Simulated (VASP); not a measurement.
Write the native input for VASP 6.6.1 that does the following.

* Task: relaxation of cell and atoms
* Functional: PBE
* Potentials or basis: VASP PAW PBE potentials, release 64 (Al, N)
* Cutoff: 600 eV
* k mesh: 6 × 6 × 4
* Occupations: gaussian, width 0.1 eV
* Spin: no spin polarisation
* Dipole correction: no
* Further INCAR settings: ALGO = Normal; EDIFF = 1e-07; IBRION = 2; EDIFFG = -0.04; NSW = 90; ISIF = 3

The structure of Al3N lies in POSCAR:

```
Al3N
1.0
    3.0601783278      0.0000000000      0.0000000000
   -1.5300891639      2.6501921720      0.0000000000
    0.0000000000      0.0000000000      7.0279802826
Al N
3 1
Direct
    0.0000000000      0.0000000000      0.9984452663
    0.3333333333      0.6666666667      0.3675513208
    0.6666666667      0.3333333333      0.6641172400
    0.3333333333      0.6666666667      0.0968861729
```

These files were run (other wordings do the same):

INCAR

```
SYSTEM = Al3N
PREC     = Accurate       ! precision mode
ENCUT    = 600            ! plane-wave cutoff, eV
EDIFF    = 1E-7           ! SCF threshold, eV
ISMEAR   = 0              ! smearing method
SIGMA    = 0.1            ! smearing width, eV
LREAL    = .FALSE.        ! projectors in reciprocal space
LASPH    = .TRUE.         ! aspherical terms in the spheres
NELM     = 120            ! most SCF steps
ALGO     = Normal         ! electronic algorithm
ISIF     = 3              ! what is computed and relaxed
LWAVE    = .FALSE.        ! write WAVECAR
LCHARG   = .FALSE.        ! write CHGCAR
GGA      = PE             ! functional
IBRION   = 2              ! ionic algorithm
NSW      = 90             ! ionic steps
EDIFFG   = -0.04          ! ionic threshold
GGA_COMPAT= .FALSE.      
NELMIN   = 4
```

KPOINTS

```
Automatic mesh
0
G
  6 6 4
  0 0 0
```

Potentials or basis: VASP PAW PBE potentials, release 64 (Al, N).

The run is started by

```bash
$ cat potpaw_PBE.64/Al/POTCAR potpaw_PBE.64/N/POTCAR > POTCAR
$ mpirun -np 1 vasp_std > vasp.out
```

Results of the run:

```yaml
Relaxed_volume: 14.35 Å³/atom
Relaxed_cell: a = 3.019 Å, b = 3.019 Å, c = 7.274 Å, α = 90.00°, β = 90.00°, γ = 120.00°
Space_group_after_relaxing_to_0.1_Å: P3m1 (No. 156)
Energy_gained_by_relaxing: 15.9 meV/atom
Ionic_steps: 9
Pressure_after_relaxing: 0.0 GPa
Largest_force_after_relaxing: 0.038 eV/Å
Band_gap_on_the_k_mesh: zero (bands 7 and 8 overlap by 1.84 eV)
```

Caveat: the k points lie up to 0.40 Å⁻¹ apart in the final cell, too coarse for converged energies and pressures of a metal.

Wall time 59 s on 1 thread of Intel Xeon 8481C, on a shared host, peak memory 0.18 GiB.
